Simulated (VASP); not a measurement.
# In2Sb (P6_3/mmc) in VASP: a series of runs, part 2 of 2

VASP 6.6.1. Earlier steps stand in the parts before.

## Step 3: Single point, r2SCAN (strain +0.030 along x and y, +0.000 along z)

POSCAR reads:

```
In2Sb
1.0
    5.5779255825      0.0000000000      0.0000000000
   -2.7889627913      4.8306252549      0.0000000000
    0.0000000000      0.0000000000      6.4473186209
In Sb
4 2
Direct
    0.6666666667      0.3333333333      0.2500000000
    0.3333333333      0.6666666667      0.7500000000
    0.0000000000      0.0000000000      0.5000000000
    0.0000000000      0.0000000000      0.0000000000
    0.6666666667      0.3333333333      0.7500000000
    0.3333333333      0.6666666667      0.2500000000
```

INCAR.step1 reads:

```
SYSTEM = In2Sb
ALGO = Normal
EDIFF = 1E-5
ENCUT = 550
GGA = PE
GGA_COMPAT = .False.
ISMEAR = 0
LASPH = .True.
LCHARG = .False.
LREAL = .False.
LWAVE = .True.
NBANDS = 40
NELM = 120
PREC = Accurate
SIGMA = 0.15
```

INCAR.step2 reads:

```
SYSTEM = In2Sb
ALGO = Normal
EDIFF = 1E-6
ENCUT = 550
GGA_COMPAT = .False.
ISIF = 2
ISMEAR = 0
ISTART = 1
LASPH = .True.
LCHARG = .False.
LMIXTAU = .True.
LREAL = .False.
LWAVE = .False.
METAGGA = R2SCAN
NBANDS = 40
NELM = 120
PREC = Accurate
SIGMA = 0.15
```

KPOINTS reads:

```
k-points
0
Gamma
  12 12 8
  0 0 0
```

Potentials or basis: VASP PAW PBE potentials, release 64 (In_d, Sb).

The run is started by

```
cat potpaw_PBE.64/In_d/POTCAR potpaw_PBE.64/Sb/POTCAR > POTCAR
cp INCAR.step1 INCAR
mpirun -np 1 vasp_std > vasp.out
cp INCAR.step2 INCAR
mpirun -np 1 vasp_std > vasp.out
```

OUTCAR:

```text
SYSTEM = In2Sb
   EDIFF = 1E-6
   ENCUT = 550
   ISIF = 2
   ISMEAR = 0
   ISTART = 1
   LASPH = .True.
   LREAL = .False.
   METAGGA = R2SCAN
   NELM = 120
   PREC = Accurate

 ion  position               nearest neighbor table
   1  0.667  0.333  0.250-   6 3.22   6 3.22   6 3.22   5 3.22   5 3.22   3 3.60   4 3.60   3 3.60
                             4 3.60   3 3.60   4 3.60
   2  0.333  0.667  0.750-   5 3.22   5 3.22   5 3.22   6 3.22   6 3.22   3 3.60   4 3.60   4 3.60
                             3 3.60   4 3.60   3 3.60
   3  0.000  0.000  0.500-   4 3.22   4 3.22   1 3.60   5 3.60   6 3.60   2 3.60   1 3.60   5 3.60
                             2 3.60   6 3.60   1 3.60   5 3.60   2 3.60   6 3.60
   4  0.000  0.000  0.000-   3 3.22   3 3.22   1 3.60   5 3.60   6 3.60   2 3.60   1 3.60   5 3.60
                             2 3.60   6 3.60   1 3.60   5 3.60   2 3.60   6 3.60
   5  0.667  0.333  0.750-   2 3.22   2 3.22   2 3.22   1 3.22   1 3.22   3 3.60   4 3.60   3 3.60
                             4 3.60   3 3.60   4 3.60
   6  0.333  0.667  0.250-   1 3.22   1 3.22   1 3.22   2 3.22   2 3.22   3 3.60   4 3.60   4 3.60
                             3 3.60   4 3.60   3 3.60

  LATTYP: Found a hexagonal cell.
 ALAT       =     5.5779255825
 C/A-ratio  =     1.1558631476

  Lattice vectors:

 A1 = (   5.5779255825,   0.0000000000,   0.0000000000)
 A2 = (  -2.7889627913,   4.8306252549,   0.0000000000)
 A3 = (   0.0000000000,   0.0000000000,   6.4473186209)

Analysis of symmetry for initial positions (statically):
=====================================================================
 Subroutine PRICEL returns:
 Original cell was already a primitive cell.

 Routine SETGRP: Setting up the symmetry group for a
 hexagonal supercell.

 Subroutine GETGRP returns: Found 24 space group operations
 (whereof 12 operations were pure point group operations)
 out of a pool of 24 trial point group operations.

The static configuration has the point symmetry D_3d.
 The point group associated with its full space group is D_6h.

Analysis of symmetry for dynamics (positions and initial velocities):
=====================================================================
 Subroutine PRICEL returns:
 Original cell was already a primitive cell.

 Routine SETGRP: Setting up the symmetry group for a
 hexagonal supercell.

 Subroutine GETGRP returns: Found 24 space group operations
 (whereof 12 operations were pure point group operations)
 out of a pool of 24 trial point group operations.

The dynamic configuration has the point symmetry D_3d.
 The point group associated with its full space group is D_6h.

 Subroutine INISYM returns: Found 24 space group operations
 (whereof 12 operations are pure point group operations),
 and found     1 'primitive' translations

----------------------------------------------------------------------------------------

                                     Primitive cell

  volume of cell :     173.7222

  direct lattice vectors                    reciprocal lattice vectors
     5.577925582  0.000000000  0.000000000     0.179278118  0.103506270  0.000000000
    -2.788962791  4.830625255  0.000000000     0.000000000  0.207012539  0.000000000
     0.000000000  0.000000000  6.447318621     0.000000000  0.000000000  0.155103239

  length of vectors
     5.577925582  5.577925583  6.447318621     0.207012539  0.207012539  0.155103239
[... 50 lines left out ...]
  0.333333  0.000000  0.000000      6.000000
  0.416667  0.000000  0.000000      6.000000
[... 16 lines left out ...]
  0.250000  0.000000  0.125000     12.000000
  0.333333  0.000000  0.125000     12.000000
 [... further k-points ...]
   k-points           NKPTS =     95   k-points in BZ     NKDIM =     95   number of bands    NBANDS=     40
   number of dos      NEDOS =    301   number of ions     NIONS =      6
   total plane-waves  NPLWV = 115200
   dimension x,y,z NGX =    48 NGY =   48 NGZ =   50
   dimension x,y,z NGXF=    96 NGYF=   96 NGZF=  100
   ions per type =               4   2
   NGX,Y,Z   is equivalent  to a cutoff of  14.31, 14.31, 12.89 a.u.
   NGXF,Y,Z  is equivalent  to a cutoff of  28.61, 28.61, 25.79 a.u.
 SYSTEM =  In2Sb
   PREC   = accura    normal or accurate (medium, high low for compatibility)
   ISTART =      1    job   : 0-new  1-cont  2-samecut
   ICHARG =      0    charge: 1-file 2-atom 10-const
   ISPIN  =      1    spin polarized calculation?
   LNONCOLLINEAR =      F non collinear calculations
   LSORBIT =      F    spin-orbit coupling
   LASPH  =      T    aspherical Exc in radial PAW
   ENCUT  =  550.0 eV  40.42 Ry    6.36 a.u.  10.67 10.67 12.33*2*pi/ulx,y,z
   NELM   =    120;   NELMIN=  2; NELMDL=  0     # of ELM steps
   EDIFF  = 0.1E-05   stopping-criterion for ELM
   LREAL  =      F    real-space projection
   EDIFFG = 0.1E-04   stopping-criterion for IOM
   NSW    =      0    number of steps for IOM
   IBRION =     -1    ionic relax: 0-MD 1-quasi-New 2-CG
   NFREE  =      0    steps in history (QN), initial steepest desc. (CG)
   ISIF   =      2    stress and relaxation
   ISYM   =      2    0-nonsym 1-usesym 2-fastsym
   POTIM  = 0.5000    time-step for ionic-motion
   TEBEG  =    0.0;   TEEND  =   0.0 temperature during run
   PSTRESS=    0.0 pullay stress
   NELECT =      62.0000    total number of electrons
   NUPDOWN=      -1.0000    fix difference up-down
   EMIN   =  10.00;   EMAX   =-10.00  energy-range for DOS
   EFERMI =   0.00;   METHOD = LEGACY
   ISMEAR =     0;   SIGMA  =   0.15  broadening in eV -4-tet -1-fermi 0-gaus
   EFERMI_NEDOS =   21; number of points for ismear=-14 and -15
   IALGO  =     38    algorithm
   IMIX   =      4    mixing-type and parameters
     AMIX     =   0.40;   BMIX     =  1.00
     AMIX_MAG =   1.60;   BMIX_MAG =  1.00
  volume/ion in A,a.u.               =      28.95       195.39
  Fermi-wavevector in a.u.,A,eV,Ry     =   1.161236  2.194417 18.347021  1.348468
  Thomas-Fermi vector in A             =   2.297810
   LORBIT       =      0    0 simple, 1 ext, 2 COOP (PROOUT), +10 PAW based schemes
   METAGGA = R2SCAN    functional components
   LHFCALC =     F    Hartree Fock is set to
   AEXX    =    0.0000 exact exchange contribution
   IVDW    =     0    specifies the selected vdW correction
   LEPSILON=     F    determine dielectric tensor
   LRPA    =     F    only Hartree local field effects (RPA)
 non-spin polarized calculation
 Gauss-broadening in eV      SIGMA  =   0.15
  energy-cutoff  :      550.00
  volume of cell :      173.72
 maximum number of plane-waves:      5161
 NGX is ok and might be reduce to    48

 number of electron      61.9999997 magnetization

 Free energy of the ion-electron system (eV)
  ---------------------------------------------------
  ext. energy  EPLUGINS =         0.00000000
  ---------------------------------------------------
  free energy    TOTEN  =      -141.59176474 eV

  energy without entropy =     -141.57042956  energy(sigma->0) =     -141.58109715

 E-fermi :   6.7040     XC(G=0): -10.4085

 val. band max:        6.6908431937   @ k =   0.2500   0.0000   0.1250
 cond. band min:       6.7188801821   @ k =   0.0833   0.0000   0.3750
 fundamental gap:      0.0280369884
 Fermi energy:         6.7040090547

 k-point     1 :       0.0000    0.0000    0.0000
  band No.  band energies     occupation
      1      -8.6688      2.00000
      2      -8.5735      2.00000
      3      -8.5735      2.00000
      4      -8.5041      2.00000
      5      -8.5041      2.00000
      6      -8.4622      2.00000
[... 1021 lines left out ...]
     39      11.1773      0.00000
     40      11.7714      0.00000

 [... further k-points ...]

------------------------ aborting loop because EDIFF is reached ----------------------------------------

  FORCE on cell =-STRESS in cart. coord.  units (eV):
  Direction    XX          YY          ZZ          XY          YZ          ZX
  --------------------------------------------------------------------------------------
  -------------------------------------------------------------------------------------
  Total       -2.7463531     -2.7463531     -1.7178184      0.0000000      0.0000000     -0.0000000
  in kB      -25.3286332    -25.3286332    -15.8428252      0.0000000      0.0000000     -0.0000000
  external PRESSURE =     -22.1666972 kB  Pullay stress =       0.0000000 kB

 VOLUME and BASIS-vectors are now :
 -----------------------------------------------------------------------------
  energy-cutoff  :      550.00
  volume of cell :      173.72
      direct lattice vectors                 reciprocal lattice vectors
     5.577925582  0.000000000  0.000000000     0.179278118  0.103506270  0.000000000
    -2.788962791  4.830625255  0.000000000     0.000000000  0.207012539  0.000000000
     0.000000000  0.000000000  6.447318621     0.000000000  0.000000000  0.155103239

 POSITION                                       TOTAL-FORCE (eV/Angst)
 -----------------------------------------------------------------------------------
      2.78896      1.61021      1.61183        -0.000000     -0.000000      0.000000
     -0.00000      3.22042      4.83549         0.000000      0.000000     -0.000000
      0.00000      0.00000      3.22366        -0.000000      0.000000      0.000000
      0.00000      0.00000      0.00000        -0.000000      0.000000      0.000000
      2.78896      1.61021      4.83549        -0.000000      0.000000      0.000000
     -0.00000      3.22042      1.61183         0.000000      0.000000      0.000000
 -----------------------------------------------------------------------------------
    total drift:                               -0.000000      0.000000     -0.000000

  FREE ENERGIE OF THE ION-ELECTRON SYSTEM (eV)
  ---------------------------------------------------
  free  energy   TOTEN  =      -141.5917647396 eV

  energy  without entropy=     -141.5704295573  energy(sigma->0) =     -141.58109715
```

Wall time 74 min (1 thread of Oxide Virtual Turin-like, shared host); peak memory 0.72 GiB.

What came out:

```
Free energy            : -141.5918 eV
Pressure               : -2.2 GPa
Band gap on the k mesh : zero (bands 31 and 32 overlap by 2.06 eV)
```

Caveat: the cell differs from its parent crystal (strain +0.030 along x and y, +0.000 along z); the PAW data sets were made with another functional, which shifts forces and pressure a little; spin-orbit coupling is left out, which moves the levels of the heavy elements.

## Step 4: Single point, r2SCAN (strain +0.000 along x and y, +0.030 along z)

POSCAR: that of step 3 with these lines changed.

```diff
@@ -2,5 +2,5 @@
 1.0
-    5.5779255825      0.0000000000      0.0000000000
-   -2.7889627913      4.8306252549      0.0000000000
-    0.0000000000      0.0000000000      6.4473186209
+    5.4154617306      0.0000000000      0.0000000000
+   -2.7077308653      4.6899274319      0.0000000000
+    0.0000000000      0.0000000000      6.6407381795
 In Sb
```

INCAR.step1 reads:

```
SYSTEM = In2Sb
ALGO = Normal ; EDIFF = 1E-5
ENCUT = 550 ; GGA = PE
GGA_COMPAT = .FALSE. ; ISMEAR = 0
LASPH = .TRUE. ; LCHARG = .FALSE.
LREAL = .FALSE. ; LWAVE = .TRUE.
NBANDS = 40 ; NELM = 120
PREC = Accurate ; SIGMA = 0.15
```

INCAR.step2 reads:

```
SYSTEM = In2Sb
ALGO = Normal ; EDIFF = 1E-6
ENCUT = 550 ; GGA_COMPAT = .FALSE.
ISIF = 2 ; ISMEAR = 0
ISTART = 1 ; LASPH = .TRUE.
LCHARG = .FALSE. ; LMIXTAU = .TRUE.
LREAL = .FALSE. ; LWAVE = .FALSE.
METAGGA = R2SCAN ; NBANDS = 40
NELM = 120 ; PREC = Accurate
SIGMA = 0.15
```

KPOINTS reads:

```
k-points
0
G
  12 12 8
  0 0 0
```

The run is started by

```
cat potpaw_PBE.64/In_d/POTCAR potpaw_PBE.64/Sb/POTCAR > POTCAR
cp INCAR.step1 INCAR
mpirun -np 1 vasp_std > vasp.out
cp INCAR.step2 INCAR
mpirun -np 1 vasp_std > vasp.out
```

It took 80 min on 1 thread of Oxide Virtual Turin-like, shared host; peak memory 0.68 GiB.

Results (log left out):

```
Free energy            : -141.6314 eV
Pressure               : -1.1 GPa
Band gap on the k mesh : zero (bands 31 and 32 overlap by 2.20 eV)
```

Stress tensor (GPa, compression positive):
```
-0.60  0.00  0.00
 0.00 -0.60  0.00
 0.00  0.00 -2.08
```

Levels at points of the mesh, in eV from the Fermi level:
| k point | band 29 | band 30 | band 31 | band 32 | band 33 | band 34 |
| --- | --- | --- | --- | --- | --- | --- |
| (0.00, 0.00, 0.00) | -1.96 | -1.48 | -0.79 | -0.32 | -0.32 | 0.03 |
| (0.50, 0.00, 0.00) | -1.78 | -1.63 | -1.34 | 1.50 | 1.55 | 2.30 |
| (0.00, 0.00, 0.50) | -2.08 | -2.08 | -1.05 | -1.05 | -0.23 | -0.23 |
| (0.50, 0.00, 0.50) | -0.63 | -0.63 | 0.69 | 0.69 | 2.60 | 2.60 |

Caveat: the cell differs from its parent crystal (strain +0.000 along x and y, +0.030 along z); the PAW data sets were made with another functional, which shifts forces and pressure a little; spin-orbit coupling is left out, which moves the levels of the heavy elements.

## Step 5: Single point, r2SCAN (strain -0.030 along x and y, -0.015 along z)

POSCAR: that of step 4 with these lines changed.

```diff
@@ -2,5 +2,5 @@
 1.0
-    5.4154617306      0.0000000000      0.0000000000
-   -2.7077308653      4.6899274319      0.0000000000
-    0.0000000000      0.0000000000      6.6407381795
+    5.2529978787      0.0000000000      0.0000000000
+   -2.6264989393      4.5492296090      0.0000000000
+    0.0000000000      0.0000000000      6.3506088416
 In Sb
```

INCAR.step1 reads:

```
PREC = Accurate ; ENCUT = 550
ISMEAR = 0 ; SIGMA = 0.15
LREAL = F ; LASPH = T
NELM = 120 ; NBANDS = 40
GGA = PE ; ALGO = Normal
EDIFF = 1E-5 ; LWAVE = T
LCHARG = F ; GGA_COMPAT = F
```

INCAR.step2 reads:

```
PREC = Accurate ; ENCUT = 550
EDIFF = 1E-6 ; ISMEAR = 0
SIGMA = 0.15 ; LREAL = F
LASPH = T ; NELM = 120
ALGO = Normal ; ISIF = 2
LWAVE = F ; LCHARG = T
METAGGA = R2SCAN ; LMIXTAU = T
LELF = T ; LVHAR = T
NBANDS = 40 ; ISTART = 1
GGA_COMPAT = F
```

KPOINTS reads:

```
Automatic mesh
0
Gamma
  12 12 8
```

The run is started by

```
cat potpaw_PBE.64/In_d/POTCAR potpaw_PBE.64/Sb/POTCAR > POTCAR
cp INCAR.step1 INCAR
mpirun -np 1 vasp_std > vasp.out
cp INCAR.step2 INCAR
mpirun -np 1 vasp_std > vasp.out
```

Wall time 44 min (1 thread of Oxide Virtual Turin-like, shared host); peak memory 0.6 GiB.

It converged, with:

| Quantity | Value |
| --- | --- |
| Free energy | -141.5079 eV |
| Pressure | 4.0 GPa |
| Band gap on the k mesh | zero (bands 31 and 32 overlap by 2.52 eV) |

Stress tensor (GPa, compression positive):
```
4.65 0.00 0.00
0.00 4.65 0.00
0.00 0.00 2.82
```

Levels at points of the mesh, in eV from the Fermi level:
```
           k point  band 27  band 28  band 29  band 30  band 31  band 32  band 33  band 34  band 35  band 36
(0.00, 0.00, 0.00)    -2.98    -2.29    -2.29    -1.00    -0.98    -0.47    -0.47     0.43     0.56     2.33
(0.50, 0.00, 0.00)    -4.33    -4.05    -1.94    -1.69    -1.41     1.41     1.81     2.49     3.81     3.86
(0.00, 0.00, 0.50)    -2.34    -2.34    -2.34    -2.34    -1.12    -1.12    -0.52    -0.52    -0.52    -0.52
(0.50, 0.00, 0.50)    -3.74    -3.74    -0.51    -0.51     0.79     0.79     3.07     3.07     3.37     3.37
```

Caveat: the cell differs from its parent crystal (strain -0.030 along x and y, -0.015 along z); the cell stands under pressure; the PAW data sets were made with another functional, which shifts forces and pressure a little; spin-orbit coupling is left out, which moves the levels of the heavy elements.

## Step 6: Single point, r2SCAN (strain -0.030 along x and y, +0.015 along z)

POSCAR: that of step 5 with these lines changed.

```diff
@@ -4,3 +4,3 @@
    -2.6264989393      4.5492296090      0.0000000000
-    0.0000000000      0.0000000000      6.3506088416
+    0.0000000000      0.0000000000      6.5440284002
 In Sb
```

INCAR.step1 reads:

```
SYSTEM = In2Sb
PREC = Accurate
ENCUT = 550
ISMEAR = 0
SIGMA = 0.15
LREAL = .False.
LASPH = .True.
NELM = 120
NBANDS = 40
GGA = PE
ALGO = Normal
EDIFF = 1E-5
LWAVE = .True.
LCHARG = .False.
GGA_COMPAT = .False.
```

INCAR.step2 reads:

```
SYSTEM = In2Sb
PREC = Accurate
ENCUT = 550
EDIFF = 1E-6
ISMEAR = 0
SIGMA = 0.15
LREAL = .False.
LASPH = .True.
NELM = 120
ALGO = Normal
ISIF = 2
LWAVE = .False.
LCHARG = .True.
METAGGA = R2SCAN
LMIXTAU = .True.
LELF = .True.
LVHAR = .True.
NBANDS = 40
ISTART = 1
GGA_COMPAT = .False.
```

KPOINTS reads:

```
regular mesh
0
Gamma
  12 12 8
  0 0 0
```

Potentials or basis: VASP PAW PBE potentials, release 64 (In_d, Sb).

The run is started by

```
cat potpaw_PBE.64/In_d/POTCAR potpaw_PBE.64/Sb/POTCAR > POTCAR
cp INCAR.step1 INCAR
mpirun -np 1 vasp_std > vasp.out
cp INCAR.step2 INCAR
mpirun -np 1 vasp_std > vasp.out
```

Wall time 52 min (1 thread of Oxide Virtual Turin-like, shared host); peak memory 0.63 GiB.

It converged, with:

```yaml
Free_energy: -141.5575 eV
Pressure: 2.5 GPa
Band_gap_on_the_k_mesh: zero (bands 31 and 32 overlap by 2.47 eV)
```

Stress tensor (GPa, compression positive):
```
3.46 0.00 0.00
0.00 3.46 0.00
0.00 0.00 0.68
```

Levels at points of the mesh, in eV from the Fermi level:
```
           k point  band 29  band 30  band 31  band 32  band 33  band 34
(0.00, 0.00, 0.00)    -2.19    -1.13    -0.86    -0.54    -0.54     0.33
(0.50, 0.00, 0.00)    -2.06    -1.71    -1.38     1.33     1.87     2.64
(0.00, 0.00, 0.50)    -2.30    -2.30    -1.31    -1.31    -0.44    -0.44
(0.50, 0.00, 0.50)    -0.80    -0.80     0.51     0.51     2.90     2.90
```

Caveat: the cell differs from its parent crystal (strain -0.030 along x and y, +0.015 along z); the PAW data sets were made with another functional, which shifts forces and pressure a little; spin-orbit coupling is left out, which moves the levels of the heavy elements.

## Step 7: Overview

```tsv
cell	gap on the mesh (eV)	pressure (GPa)
a = 5.253, b = 5.253, c = 6.447 Å, angles 90.0, 90.0, 120.0°, 6 atoms	none	3.3
a = 5.578, b = 5.578, c = 6.447 Å, angles 90.0, 90.0, 120.0°, 6 atoms	none	-2.2
a = 5.415, b = 5.415, c = 6.641 Å, angles 90.0, 90.0, 120.0°, 6 atoms	none	-1.1
a = 5.253, b = 5.253, c = 6.351 Å, angles 90.0, 90.0, 120.0°, 6 atoms	none	4.0
a = 5.253, b = 5.253, c = 6.544 Å, angles 90.0, 90.0, 120.0°, 6 atoms	none	2.5
```

Alike in all rows: task single point; level r2SCAN; potentials or basis VASP PAW PBE potentials, release 64 (In_d, Sb); no spin polarisation; k mesh 12 × 12 × 8; cutoff (eV) 550; smearing gaussian 0.15 eV.

Caveats: the PAW data sets were made with another functional, which shifts forces and pressure a little; spin-orbit coupling is left out, which moves the levels of the heavy elements; the cell stands under pressure (at least some runs).

Absolute energies hang on the potentials; compare differences alone.

The gap in the log of VASP goes by the Fermi energy; the results here count the filled bands.